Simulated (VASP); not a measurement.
Here is a VASP 6.6.1 calculation.

INCAR

```
PREC = Accurate
ENCUT = 500
EDIFF = 1E-6
ISMEAR = 1
SIGMA = 0.1
LREAL = False
LASPH = True
NELM = 200
ALGO = Normal
ISIF = 2
LWAVE = False
LCHARG = False
GGA = PE
NBANDS = 30
GGA_COMPAT = False
LMAXMIX = 6
```

KPOINTS

```
regular mesh
0
Gamma
  5 5 5
```

File POSCAR:

```
La3Hf
1.0
    5.9057342462      0.0000000000      0.0000000000
    0.0000000000      5.9057342462      0.0000000000
    0.0000000000      0.0000000000      5.9057342462
Hf La
1 3
Direct
    0.0000000000      0.0000000000      0.0000000000
    0.5000000000      0.0000000000      0.0000000000
    0.0000000000      0.0000000000      0.5000000000
    0.0000000000      0.5000000000      0.0000000000
```

Potentials or basis: VASP PAW PBE potentials, release 64 (Hf_pv, La).

Command:

```sh
$ cat potpaw_PBE.64/Hf_pv/POTCAR potpaw_PBE.64/La/POTCAR > POTCAR
$ mpirun -np 1 vasp_std > vasp.out
```

**Question.** What does it give for the pressure?

**Answer.** 0.1 GPa.

**Question.** Estimate the band gap on the k mesh.

**Answer.** Zero (an odd number of electrons rules out a gap without spin polarisation).

Caveat: spin-orbit coupling is left out, which moves the levels of the heavy elements.

Cost: the PBE single point behind this (4 atoms in its input) took 60 s (wall time) on one MPI rank of Intel Xeon 8481C. The host was shared with other jobs.
